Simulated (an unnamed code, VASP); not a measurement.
Bi in VASP and in the unnamed code

Contents of INCAR:

```
SYSTEM = Bi
ALGO = Normal ; EDIFF = 1E-7
ENCUT = 520 ; ISIF = 2
ISMEAR = 1 ; LASPH = .TRUE.
LCHARG = .FALSE. ; LREAL = .FALSE.
LWAVE = .FALSE. ; NBANDS = 22
NELM = 100 ; PREC = Accurate
SIGMA = 0.01
```

Contents of KPOINTS:

```
k-points
0
G
  9 9 9
  0 0 0
```

POSCAR

```
Bi
1.0
    2.2451514826      1.2962388128      3.8388382945
   -2.2451514826      1.2962388128      3.8388382945
    0.0000000000     -2.5924776257      3.8388382945
Bi
2
Direct
    0.2371145469      0.2371145469      0.2371145469
    0.7628854531      0.7628854531      0.7628854531
```

Input for the unnamed code:

```yaml
crystal:
  lattice:
    - [2.2451514826, 1.2962388128, 3.8388382945]
    - [-2.2451514826, 1.2962388128, 3.8388382945]
    - [0.0, -2.5924776257, 3.8388382945]
  atoms:
    - { symbol: Bi, position: [0.2371145469, 0.2371145469, 0.2371145469] }
    - { symbol: Bi, position: [0.7628854531, 0.7628854531, 0.7628854531] }
hamiltonian:
  xc: lda
  pseudopotentials:
    kind: paw
    paw:
      Bi: "pseudopotentials/Bi.paw"
basis:
  ecutwfc: 420
  fft_grid_basis: typed
kpoints:
  mp_grid: { grid: [9, 9, 9], shift: [0, 0, 0] }
magnetization:
  spin_polarized: false
scf:
  occupations: { method: methfessel_paxton, width: 0.01 }
  lower_state_search: "off"
output:
  stress: true
  write_density: true
  write_potential: true
  elf: true
  volumetric_format: npy
```

Alike in both runs: task single point; functional LDA; k mesh 9 × 9 × 9; occupations methfessel-paxton of order 1, width 0.01 eV; no spin polarisation.

```csv
,VASP,unnamed code
version,VASP 6.6.1,unnamed code
potentials or method,"VASP PAW LDA potentials, release 64 (Bi_d), cutoff 520 eV","plane waves (420 eV) with PAW, scalar-relativistic"
valence electrons in the cell,30,30
```

|  | VASP | unnamed code | unnamed code less VASP |
| --- | --- | --- | --- |
| pressure (GPa) | 0.1 | 0.0 | -0.09 |
| traceless stress, the component that is largest in VASP (GPa) | -0.07 | -0.05 | +0.016 |

LDA's correlation is that of Perdew and Zunger in VASP and of Perdew and Wang (1992) in the unnamed code.

Spin-orbit coupling is off throughout.

Cost of the runs:

|  | VASP | unnamed code |
| --- | --- | --- |
| wall time | not given | 7.5 s |
| run on | 1 core | 2 threads |
| processor | Intel Xeon 6975P-C (Granite Rapids) | Arm Neoverse N1 |
| launch command | `mpirun -np 1 vasp_std > vasp.out` | `dft run input.yaml --threads 2 --pin off --max-ram 5120MiB --backend cpu --events-out ev --progress --plain --runs-dir out` |

Each run was timed once on a host shared with other jobs, which can slow it. A run may also have computed things that aren't shown. The unnamed code was a development build. These times show the scale of the cost.
